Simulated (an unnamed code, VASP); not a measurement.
**BiBrO in VASP and in the unnamed code**

File INCAR:

```
PREC     = Accurate       # precision mode
ENCUT    = 1340           # plane-wave cutoff, eV
EDIFF    = 1E-6           # SCF threshold, eV
ISMEAR   = 0              # smearing method
SIGMA    = 0.05           # smearing width, eV
LREAL    = F              # projectors in reciprocal space
LASPH    = T              # aspherical terms in the spheres
NELM     = 120            # most SCF steps
ALGO     = Normal         # electronic algorithm
ISIF     = 2              # what is computed and relaxed
LWAVE    = F              # write WAVECAR
LCHARG   = F              # write CHGCAR
NBANDS   = 37             # bands
GGA_COMPAT= F
```

KPOINTS

```
regular mesh
0
Gamma
  8 8 4
```

The input POSCAR:

```
BiBrO
1.0
    3.7532000000      0.0000000000      0.0000000000
    0.0000000000      3.7532000000      0.0000000000
    0.0000000000      0.0000000000      8.2811000000
Bi Br O
2 2 2
Direct
    0.0000000000      0.5000000000      0.1575579020
    0.5000000000      0.0000000000      0.8424420980
    0.0000000000      0.5000000000      0.6517216503
    0.5000000000      0.0000000000      0.3482783497
    0.0000000000      0.0000000000      0.0000000000
    0.5000000000      0.5000000000      0.0000000000
```

Input for the unnamed code:

```yaml
crystal:
  lattice:
    - [3.7532, 0.0, 0.0]
    - [0.0, 3.7532, 0.0]
    - [0.0, 0.0, 8.2811]
  atoms:
    - { symbol: Bi, position: [0.0, 0.5, 0.157557902] }
    - { symbol: Bi, position: [0.5, 0.0, 0.842442098] }
    - { symbol: Br, position: [0.0, 0.5, 0.6517216503] }
    - { symbol: Br, position: [0.5, 0.0, 0.3482783497] }
    - { symbol: O, position: [0.0, 0.0, 0.0] }
    - { symbol: O, position: [0.5, 0.5, 0.0] }
basis:
  ecutwfc: 520.0
kpoints:
  mp_grid: { grid: [8, 8, 4] }
hamiltonian:
  xc: lda
  pseudopotentials: { kind: paw }
scf:
  occupations: { method: gaussian, width: 0.05 }
output:
  forces: true
  stress: true
  eigenvalues: true
```

Alike in both runs: task single point; functional LDA; k mesh 8 × 8 × 4; occupations gaussian, width 0.05 eV; no spin polarisation.

|  | VASP | unnamed code |
| --- | --- | --- |
| version | VASP 6.6.1 | unnamed code |
| potentials or method | VASP PAW LDA potentials, release 64 (Bi_d, Br, O_h) | scalar-relativistic, plane waves, PAW |
| plane-wave cutoff (eV) | 1340 | 520 |
| valence electrons in the cell | 56 | 56 |

|  | VASP | unnamed code | unnamed code less VASP |
| --- | --- | --- | --- |
| gap on the k mesh at the Fermi level (eV) | 2.33 | 2.35 | +0.017 |
| least direct gap on the mesh (eV) | 2.70 | 2.71 | +0.007 |
| pressure (GPa) | 3.5 | 3.2 | -0.30 |
| traceless stress, the component that is largest in VASP (GPa) | -4.01 | -3.98 | +0.030 |
| rms of the force components (eV/Å) | 0.088 | 0.113 | +0.0251 |

LDA's correlation is that of Perdew and Zunger in VASP and of Perdew and Wang (1992) in the unnamed code. Atom by atom the forces differ by 0.026 eV/Å (rms over components).

Neither program's run includes spin-orbit coupling.

How long it took:

|  | VASP | unnamed code |
| --- | --- | --- |
| wall time | not given | 14 s |
| run on | 1 core | 2 threads |
| processor | Intel Xeon 6975P-C (Granite Rapids) | Arm Neoverse N1 |
| launch command | `mpirun -np 1 vasp_std > vasp.out` | `dft run input.yaml --threads 2 --pin off --max-ram 4096MiB --backend cpu --events-out ev --progress --plain --runs-dir out` |

Each time is that of a single run on a host shared with other jobs, which can slow it. A time includes anything else that the run computed. The unnamed code was a development build.
